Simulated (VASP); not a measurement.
Crystal: SnTe3As.

```
Sn Te As
1.0
     7.23869    0.00000    0.00000
    -3.61934    6.26889    0.00000
     0.00000    0.00000    6.82382
Sn Te As
2 6 2
Direct
  0.66667 0.33333 0.25000
  0.33333 0.66667 0.75000
  0.35724 0.17862 0.75000
  0.64276 0.82138 0.25000
  0.82138 0.17862 0.75000
  0.17862 0.82138 0.25000
  0.82138 0.64276 0.75000
  0.17862 0.35724 0.25000
  0.00000 0.00000 0.50000
  0.00000 0.00000 0.00000
```

The cell was generated, and may not be a known phase.

| Item | Value |
| --- | --- |
| Program | VASP 6.6.1 |
| Task | relaxation of cell and atoms |
| Functional | PBE |
| Potentials or basis | VASP PAW PBE potentials, release 64 (Sn_d, Te, As) |
| Cutoff | 600 eV |
| k mesh | 6 × 6 × 6 |
| Occupations | gaussian, width 0.1 eV |
| Spin | no spin polarisation |

At the start: pressure -0.1 GPa; volume 30.97 Å³/atom.

Task: Where does the relaxation end?

Result: Over 7 steps the energy falls by 3.7 meV/atom and the volume is 30.59 Å³/atom (-1.2 %); space group P6_3/mmc (No. 194, to 0.1 Å) before and after.

The path:
```
step  energy change (eV)  largest force (eV/Å)  pressure (GPa)  volume (Å³)
   1              0.0000                0.1031           -0.12       309.65
   2             -0.0202                0.0751           -0.12       308.59
   3             -0.0363                0.0353           -0.06       306.41
   4             -0.0363                0.0344           -0.05       306.35
   5             -0.0368                0.0175            0.01       305.71
   6             -0.0369                0.0103            0.04       305.45
   7             -0.0369                0.0069           -0.03       305.86
```

Final structure:
```
Sn Te As
1.0
     7.29548    0.00000    0.00000
    -3.64774    6.31807    0.00000
     0.00000    0.00000    6.63567
Sn Te As
2 6 2
Direct
  0.66667 0.33333 0.25000
  0.33333 0.66667 0.75000
  0.36042 0.18021 0.75000
  0.63958 0.81979 0.25000
  0.81979 0.18021 0.75000
  0.18021 0.81979 0.25000
  0.81979 0.63958 0.75000
  0.18021 0.36042 0.25000
  0.00000 0.00000 0.50000
  0.00000 0.00000 0.00000
```

Timing: the PBE cell relaxation behind this (10 atoms in its input) took 75 min on one MPI rank of virtual AMD Turin. Launch command: `mpirun -np 1 vasp_std > vasp.out`. The host was shared with other jobs, which can slow a run.
